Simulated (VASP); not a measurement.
# AgBr in VASP: notebook

The runs below take AgBr through single point, with PBE, r2SCAN.

Program: VASP 6.6.1. These are calculated values, not measurements. Logs are shortened: lines on timing, memory, paths and dates and some standing lists are left out, and cuts for length are marked.

### Step 1. The cell of the first run

The structure is cubic, space group Fm-3m (No. 225). Conventional cell: a = 5.959 Å, b = 5.959 Å, c = 5.959 Å, α = 90.00°, β = 90.00°, γ = 90.00°. Ag (site symmetry m-3m) has 6 Br at 2.98 Å within 3.9 Å. Within 3.9 Å of Br (site symmetry m-3m) lie 6 Ag at 2.98 Å.

### Step 2. Single point, PBE (strain +3.0%)

File INCAR:

```
SYSTEM = AgBr
PREC = Accurate
ENCUT = 500
EDIFF = 1E-6
ISMEAR = -1
SIGMA = 0.02
LREAL = .False.
LASPH = .True.
NELM = 120
ALGO = Normal
ISIF = 2
LWAVE = .False.
LCHARG = .False.
GGA = PE
NBANDS = 16
GGA_COMPAT = .False.
```

File KPOINTS:

```
Automatic mesh
0
Gamma
  8 8 8
  0 0 0
```

File POSCAR:

```
AgBr
1.0
    0.0000000000      2.9795153566      2.9795153566
    2.9795153566      0.0000000000      2.9795153566
    2.9795153566      2.9795153566      0.0000000000
Ag Br
1 1
Direct
    0.0000000000      0.0000000000      0.0000000000
    0.5000000000      0.5000000000      0.5000000000
```

Potentials or basis: VASP PAW PBE potentials, release 64 (Ag, Br).

Run with:

```console
$ cat potpaw_PBE.64/Ag/POTCAR potpaw_PBE.64/Br/POTCAR > POTCAR
$ mpirun -np 1 vasp_std > vasp.out
```

OUTCAR:

```text
SYSTEM = AgBr
   PREC = Accurate
   ENCUT = 500
   EDIFF = 1E-6
   ISMEAR = -1
   LREAL = .False.
   LASPH = .True.
   NELM = 120
   ISIF = 2
   GGA = PE

 ion  position               nearest neighbor table
   1  0.000  0.000  0.000-   2 2.98   2 2.98   2 2.98   2 2.98   2 2.98   2 2.98
   2  0.500  0.500  0.500-   1 2.98   1 2.98   1 2.98   1 2.98   1 2.98   1 2.98

  LATTYP: Found a face centered cubic cell.
 ALAT       =     5.9590307132

  Lattice vectors:

 A1 = (   0.0000000000,   2.9795153566,   2.9795153566)
 A2 = (   2.9795153566,   0.0000000000,   2.9795153566)
 A3 = (   2.9795153566,   2.9795153566,   0.0000000000)

Analysis of symmetry for initial positions (statically):
=====================================================================
 Subroutine PRICEL returns:
 Original cell was already a primitive cell.

 Routine SETGRP: Setting up the symmetry group for a
 face centered cubic supercell.

 Subroutine GETGRP returns: Found 48 space group operations
 (whereof 48 operations were pure point group operations)
 out of a pool of 48 trial point group operations.

The static configuration has the point symmetry O_h .

Analysis of symmetry for dynamics (positions and initial velocities):
=====================================================================
 Subroutine PRICEL returns:
 Original cell was already a primitive cell.

 Routine SETGRP: Setting up the symmetry group for a
 face centered cubic supercell.

 Subroutine GETGRP returns: Found 48 space group operations
 (whereof 48 operations were pure point group operations)
 out of a pool of 48 trial point group operations.

The dynamic configuration has the point symmetry O_h .

 Subroutine INISYM returns: Found 48 space group operations
 (whereof 48 operations are pure point group operations),
 and found     1 'primitive' translations

----------------------------------------------------------------------------------------

                                     Primitive cell

  volume of cell :      52.9014

  direct lattice vectors                    reciprocal lattice vectors
     0.000000000  2.979515357  2.979515357    -0.167812527  0.167812527  0.167812527
     2.979515357  0.000000000  2.979515357     0.167812527 -0.167812527  0.167812527
     2.979515357  2.979515357  0.000000000     0.167812527  0.167812527 -0.167812527

  length of vectors
     4.213671027  4.213671027  4.213671027     0.290659822  0.290659822  0.290659822

  position of ions in fractional coordinates (direct lattice)
     0.000000000  0.000000000  0.000000000
     0.500000000  0.500000000  0.500000000

  ion indices of the primitive-cell ions
   primitive index   ion index
                 1           1
                 2           2

----------------------------------------------------------------------------------------

 KPOINTS: Automatic mesh

Automatic generation of k-mesh.
 Grid dimensions read from file:
 generate k-points for:    8    8    8

 Generating k-lattice:

  Cartesian coordinates                     Fractional coordinates (reciprocal lattice)
    -0.020976566  0.020976566  0.020976566     0.125000000  0.000000000  0.000000000
     0.020976566 -0.020976566  0.020976566     0.000000000  0.125000000  0.000000000
     0.020976566  0.020976566 -0.020976566     0.000000000  0.000000000  0.125000000

  Length of vectors
     0.036332478  0.036332478  0.036332478

  Shift w.r.t. Gamma in fractional coordinates (k-lattice)
     0.000000000  0.000000000  0.000000000

 Subroutine IBZKPT returns following result:
 ===========================================

 Found     29 irreducible k-points:

 Following reciprocal coordinates:
            Coordinates               Weight
  0.000000  0.000000  0.000000      1.000000
  0.125000  0.000000  0.000000      8.000000
  0.250000  0.000000  0.000000      8.000000
  0.375000  0.000000  0.000000      8.000000
  0.500000  0.000000  0.000000      4.000000
  0.125000  0.125000  0.000000      6.000000
[... 16 lines left out ...]
  0.500000  0.250000  0.125000     48.000000
 -0.375000  0.250000  0.125000     24.000000
 [... further k-points ...]
   k-points           NKPTS =     29   k-points in BZ     NKDIM =     29   number of bands    NBANDS=     16
   number of dos      NEDOS =    301   number of ions     NIONS =      2
   total plane-waves  NPLWV =  32768
   dimension x,y,z NGX =    32 NGY =   32 NGZ =   32
   dimension x,y,z NGXF=    64 NGYF=   64 NGZF=   64
   ions per type =               1   1
   NGX,Y,Z   is equivalent  to a cutoff of  12.63, 12.63, 12.63 a.u.
   NGXF,Y,Z  is equivalent  to a cutoff of  25.25, 25.25, 25.25 a.u.
 SYSTEM =  AgBr
   PREC   = accura    normal or accurate (medium, high low for compatibility)
   ISTART =      0    job   : 0-new  1-cont  2-samecut
   ICHARG =      2    charge: 1-file 2-atom 10-const
   ISPIN  =      1    spin polarized calculation?
   LNONCOLLINEAR =      F non collinear calculations
   LSORBIT =      F    spin-orbit coupling
   LASPH  =      T    aspherical Exc in radial PAW
   ENCUT  =  500.0 eV  36.75 Ry    6.06 a.u.   7.68  7.68  7.68*2*pi/ulx,y,z
   NELM   =    120;   NELMIN=  2; NELMDL= -5     # of ELM steps
   EDIFF  = 0.1E-05   stopping-criterion for ELM
   LREAL  =      F    real-space projection
   EDIFFG = 0.1E-04   stopping-criterion for IOM
   NSW    =      0    number of steps for IOM
   IBRION =     -1    ionic relax: 0-MD 1-quasi-New 2-CG
   NFREE  =      0    steps in history (QN), initial steepest desc. (CG)
   ISIF   =      2    stress and relaxation
   ISYM   =      2    0-nonsym 1-usesym 2-fastsym
   POTIM  = 0.5000    time-step for ionic-motion
   TEBEG  =    0.0;   TEEND  =   0.0 temperature during run
   PSTRESS=    0.0 pullay stress
   NELECT =      18.0000    total number of electrons
   NUPDOWN=      -1.0000    fix difference up-down
   EMIN   =  10.00;   EMAX   =-10.00  energy-range for DOS
   EFERMI =   0.00;   METHOD = LEGACY
   ISMEAR =    -1;   SIGMA  =   0.02  broadening in eV -4-tet -1-fermi 0-gaus
   EFERMI_NEDOS =   21; number of points for ismear=-14 and -15
   IALGO  =     38    algorithm
   IMIX   =      4    mixing-type and parameters
     AMIX     =   0.40;   BMIX     =  1.00
     AMIX_MAG =   1.60;   BMIX_MAG =  1.00
  volume/ion in A,a.u.               =      26.45       178.50
  Fermi-wavevector in a.u.,A,eV,Ry     =   1.142905  2.159777 17.772355  1.306231
  Thomas-Fermi vector in A             =   2.279601
   LORBIT       =      0    0 simple, 1 ext, 2 COOP (PROOUT), +10 PAW based schemes
   GGA     = PE    functional components
   LHFCALC =     F    Hartree Fock is set to
   AEXX    =    0.0000 exact exchange contribution
   IVDW    =     0    specifies the selected vdW correction
   LEPSILON=     F    determine dielectric tensor
   LRPA    =     F    only Hartree local field effects (RPA)
 non-spin polarized calculation
  energy-cutoff  :      500.00
  volume of cell :       52.90
 maximum number of plane-waves:      1363
   NGX = 15   NGY = 15   NGZ = 15

 number of electron      18.0000002 magnetization

 Free energy of the ion-electron system (eV)
  ---------------------------------------------------
  ext. energy  EPLUGINS =         0.00000000
  ---------------------------------------------------
  free energy    TOTEN  =        -4.97965275 eV

  energy without entropy =       -4.97965275  energy(sigma->0) =       -4.97965275

 E-fermi :   2.7091     XC(G=0):  -9.2974

 val. band max:        2.3239152017   @ k =   0.5000   0.0000   0.0000
 cond. band min:       3.0421680977   @ k =   0.0000   0.0000   0.0000
 fundamental gap:      0.7182528960
 Fermi energy:         2.7090881486

 k-point     1 :       0.0000    0.0000    0.0000
  band No.  band energies     occupation
      1     -12.0826      2.00000
      2      -0.0503      2.00000
      3      -0.0503      2.00000
      4      -0.0498      2.00000
      5      -0.0498      2.00000
      6      -0.0498      2.00000
[... 8 lines left out ...]
     15      13.6472      0.00000
     16      13.6768      0.00000

 k-point     2 :       0.1250    0.0000    0.0000
  band No.  band energies     occupation
      1     -12.0389      2.00000
      2      -0.3651      2.00000
      3      -0.3651      2.00000
      4      -0.3058      2.00000
      5      -0.0175      2.00000
      6      -0.0175      2.00000
[... 8 lines left out ...]
     15      13.0866      0.00000
     16      13.4232      0.00000

 k-point     3 :       0.2500    0.0000    0.0000
  band No.  band energies     occupation
      1     -11.9300      2.00000
      2      -1.1320      2.00000
      3      -0.7936      2.00000
      4      -0.7936      2.00000
      5       0.0621      2.00000
      6       0.0621      2.00000
[... 8 lines left out ...]
     15      13.6028      0.00000
     16      13.6028      0.00000

 k-point     4 :       0.3750    0.0000    0.0000
  band No.  band energies     occupation
      1     -11.8156      2.00000
      2      -1.8162      2.00000
      3      -1.0854      2.00000
      4      -1.0854      2.00000
      5       0.1440      2.00000
      6       0.1440      2.00000
[... 8 lines left out ...]
     15      14.6385      0.00000
     16      14.6385      0.00000
[... 324 lines left out ...]
 k-point    22 :       0.3750    0.2500    0.1250
  band No.  band energies     occupation
      1     -11.8608      2.00000
      2      -1.4805      2.00000
      3      -0.8399      2.00000
      4      -0.4896      2.00000
      5       0.0280      2.00000
      6       0.1287      2.00000
[... 8 lines left out ...]
     15      15.5222      0.00000
     16      15.9276      0.00000

 k-point    23 :       0.5000    0.2500    0.1250
  band No.  band energies     occupation
      1     -11.7772      2.00000
      2      -1.6456      2.00000
      3      -1.0806      2.00000
      4      -0.8140      2.00000
      5       0.0950      2.00000
      6       0.1820      2.00000
[... 8 lines left out ...]
     15      15.7871      0.00000
     16      15.9682      0.00000

 k-point    24 :      -0.3750    0.2500    0.1250
  band No.  band energies     occupation
      1     -11.7418      2.00000
      2      -1.6920      2.00000
      3      -1.0823      2.00000
      4      -1.0786      2.00000
      5       0.1403      2.00000
      6       0.1858      2.00000
[... 8 lines left out ...]
     15      14.5811      0.00000
     16      16.3155      0.00000

 [... further k-points ...]

------------------------ aborting loop because EDIFF is reached ----------------------------------------

  FORCE on cell =-STRESS in cart. coord.  units (eV):
  Direction    XX          YY          ZZ          XY          YZ          ZX
  --------------------------------------------------------------------------------------
  -------------------------------------------------------------------------------------
  Total       -0.6629298     -0.6629298     -0.6629298      0.0000000      0.0000000     -0.0000000
  in kB      -20.0775739    -20.0775739    -20.0775739      0.0000000      0.0000000     -0.0000000
  external PRESSURE =     -20.0775739 kB  Pullay stress =       0.0000000 kB

 VOLUME and BASIS-vectors are now :
 -----------------------------------------------------------------------------
  energy-cutoff  :      500.00
  volume of cell :       52.90
      direct lattice vectors                 reciprocal lattice vectors
     0.000000000  2.979515357  2.979515357    -0.167812527  0.167812527  0.167812527
     2.979515357  0.000000000  2.979515357     0.167812527 -0.167812527  0.167812527
     2.979515357  2.979515357  0.000000000     0.167812527  0.167812527 -0.167812527

 POSITION                                       TOTAL-FORCE (eV/Angst)
 -----------------------------------------------------------------------------------
      0.00000      0.00000      0.00000         0.000000     -0.000000      0.000000
      2.97952      2.97952      2.97952         0.000000      0.000000      0.000000
 -----------------------------------------------------------------------------------
    total drift:                                0.000000     -0.000000     -0.000000

  FREE ENERGIE OF THE ION-ELECTRON SYSTEM (eV)
  ---------------------------------------------------
  free  energy   TOTEN  =        -4.9796527514 eV

  energy  without entropy=       -4.9796527513  energy(sigma->0) =       -4.97965275
```

Run time: 16 s. Hardware: 1 thread of AMD EPYC 7R13 (Zen 3), shared host; peak memory 0.15 GiB.

Results:

```yaml
Free_energy: -4.9797 eV
Pressure: -2.0 GPa
Band_gap_on_the_k_mesh: 0.72 eV (least direct gap 2.26 eV)
```

Levels at points of the mesh, in eV from the valence-band top:
| k point | band 5 | band 6 | band 7 | band 8 | band 9 | band 10 | band 11 | band 12 | band 13 | band 14 |
| --- | --- | --- | --- | --- | --- | --- | --- | --- | --- | --- |
| (0.00, 0.00, 0.00) | -2.37 | -2.37 | -1.55 | -1.55 | -1.55 | 0.72 | 9.94 | 9.94 | 9.94 | 11.32 |
| (0.50, 0.00, 0.00) | -2.15 | -2.15 | -1.85 | 0.00 | 0.00 | 4.03 | 5.96 | 6.96 | 6.96 | 11.98 |
| (0.50, 0.50, 0.00) | -2.29 | -2.25 | -2.07 | -2.07 | -2.03 | 1.82 | 7.25 | 8.63 | 10.51 | 10.51 |

Caveat: the cell differs from its parent crystal (strain +3.0%); semilocal functionals underestimate gaps, and a narrow one can read as zero.

### Step 3. Single point, PBE (epitaxial xy strain -1.0%)

File INCAR:

```
PREC = Accurate
ENCUT = 500
EDIFF = 1E-6
ISMEAR = -1
SIGMA = 0.02
LREAL = F
LASPH = T
NELM = 120
ALGO = Normal
ISIF = 2
LWAVE = F
LCHARG = F
GGA = PE
NBANDS = 16
GGA_COMPAT = F
```

File KPOINTS:

```
regular mesh
0
Gamma
  8 8 8
```

File POSCAR:

```
AgBr
1.0
    0.0000000000      2.8638060223      2.9231489486
    2.8638060223      0.0000000000      2.9231489486
    2.8638060223      2.8638060223      0.0000000000
Ag Br
1 1
Direct
    0.0000000000      0.0000000000      0.0000000000
    0.5000000000      0.5000000000      0.5000000000
```

Potentials or basis: VASP PAW PBE potentials, release 64 (Ag, Br).

Run with:

```console
$ cat potpaw_PBE.64/Ag/POTCAR potpaw_PBE.64/Br/POTCAR > POTCAR
$ mpirun -np 1 vasp_std > vasp.out
```

It took 28 s on 1 thread of AMD EPYC 7R13 (Zen 3), shared host; peak memory 0.16 GiB.

Results (log left out):

| Property | Result |
| --- | --- |
| Free energy | -4.9900 eV |
| Pressure | 1.6 GPa |
| Band gap on the k mesh | 0.61 eV (least direct gap 2.52 eV) |

Stress tensor (GPa, compression positive):
```
1.86 0.00 0.00
0.00 1.86 0.00
0.00 0.00 1.21
```

Levels at points of the mesh, in eV from the valence-band top:
| k point | band 6 | band 7 | band 8 | band 9 | band 10 | band 11 | band 12 | band 13 |
| --- | --- | --- | --- | --- | --- | --- | --- | --- |
| (0.00, 0.00, 0.00) | -2.79 | -1.97 | -1.97 | -1.90 | 0.61 | 9.81 | 9.88 | 9.88 |
| (0.50, 0.00, 0.00) | -2.51 | -2.17 | -0.13 | 0.00 | 3.71 | 6.45 | 6.63 | 6.82 |
| (0.50, 0.50, 0.00) | -2.67 | -2.41 | -2.41 | -2.32 | 1.59 | 7.09 | 8.81 | 11.00 |
| (0.50, 0.00, 0.50) | -2.64 | -2.41 | -2.41 | -2.31 | 1.56 | 6.98 | 9.01 | 10.68 |

Caveat: the cell differs from its parent crystal (epitaxial xy strain -1.0%); semilocal functionals underestimate gaps, and a narrow one can read as zero. A k mesh can miss the band edges.

### Step 4. Single point, r2SCAN (strain +3.0%)

File POSCAR:

```
AgBr
1.0
    0.0000000000      2.9795153566      2.9795153566
    2.9795153566      0.0000000000      2.9795153566
    2.9795153566      2.9795153566      0.0000000000
Ag Br
1 1
Direct
    0.0000000000      0.0000000000      0.0000000000
    0.5000000000      0.5000000000      0.5000000000
```

File INCAR.step1:

```
ALGO = Normal ; EDIFF = 1E-5
ENCUT = 550 ; GGA = PE
GGA_COMPAT = F ; ISMEAR = 0
LASPH = T ; LCHARG = F
LREAL = F ; LWAVE = T
NBANDS = 16 ; NELM = 120
PREC = Accurate ; SIGMA = 0.01
```

File INCAR.step2:

```
ALGO = Normal ; EDIFF = 1E-6
ENCUT = 550 ; GGA_COMPAT = F
ISIF = 2 ; ISMEAR = 0
ISTART = 1 ; LASPH = T
LCHARG = F ; LMIXTAU = T
LREAL = F ; LWAVE = F
METAGGA = R2SCAN ; NBANDS = 16
NELM = 120 ; PREC = Accurate
SIGMA = 0.01
```

File KPOINTS:

```
k-points
0
Gamma
  8 8 8
```

Run with:

```console
$ cat potpaw_PBE.64/Ag/POTCAR potpaw_PBE.64/Br/POTCAR > POTCAR
$ cp INCAR.step1 INCAR
$ mpirun -np 1 vasp_std > vasp.out
$ cp INCAR.step2 INCAR
$ mpirun -np 1 vasp_std > vasp.out
```

Wall time 80 s (1 thread of AMD EPYC 7R13 (Zen 3), shared host); peak memory 0.17 GiB.

Results (log left out):

* Free energy: -35.4649 eV
* Pressure: -3.3 GPa
* Band gap on the k mesh: 1.27 eV (least direct gap 2.89 eV)

Levels at points of the mesh, in eV from the valence-band top:
| k point | band 6 | band 7 | band 8 | band 9 | band 10 | band 11 | band 12 | band 13 |
| --- | --- | --- | --- | --- | --- | --- | --- | --- |
| (0.00, 0.00, 0.00) | -2.34 | -1.62 | -1.62 | -1.62 | 1.27 | 10.44 | 10.44 | 10.44 |
| (0.50, 0.00, 0.00) | -2.13 | -1.82 | 0.00 | 0.00 | 4.52 | 6.57 | 7.56 | 7.56 |
| (0.50, 0.50, 0.00) | -2.22 | -2.05 | -2.05 | -1.99 | 2.37 | 7.59 | 9.23 | 11.32 |

Caveat: the cell differs from its parent crystal (strain +3.0%); the cell stands under tension; the PAW data sets were made with another functional, which shifts forces and pressure a little. A k mesh can miss the band edges.

### Step 5. The runs side by side

```tsv
level	cell	cutoff (eV)	smearing	gap on the mesh (eV)	pressure (GPa)
PBE	a = 4.214 Å, angles 60.0°, 2 atoms	500	fermi-dirac 0.02 eV	0.72	-2.0
PBE	a = 4.092, b = 4.092, c = 4.050 Å, angles 60.3, 60.3, 59.3°, 2 atoms	500	fermi-dirac 0.02 eV	0.61	1.6
r2SCAN	a = 4.214 Å, angles 60.0°, 2 atoms	550	gaussian 0.01 eV	1.27	-3.3
```

Alike in all rows: task single point; potentials or basis VASP PAW PBE potentials, release 64 (Ag, Br); no spin polarisation; k mesh 8 × 8 × 8.

Caveats: semilocal functionals underestimate gaps, and a narrow one can read as zero (at least some runs); the cell stands under tension (at least some runs); the PAW data sets were made with another functional, which shifts forces and pressure a little (at least some runs).

Absolute energies hang on the potentials; compare differences alone.
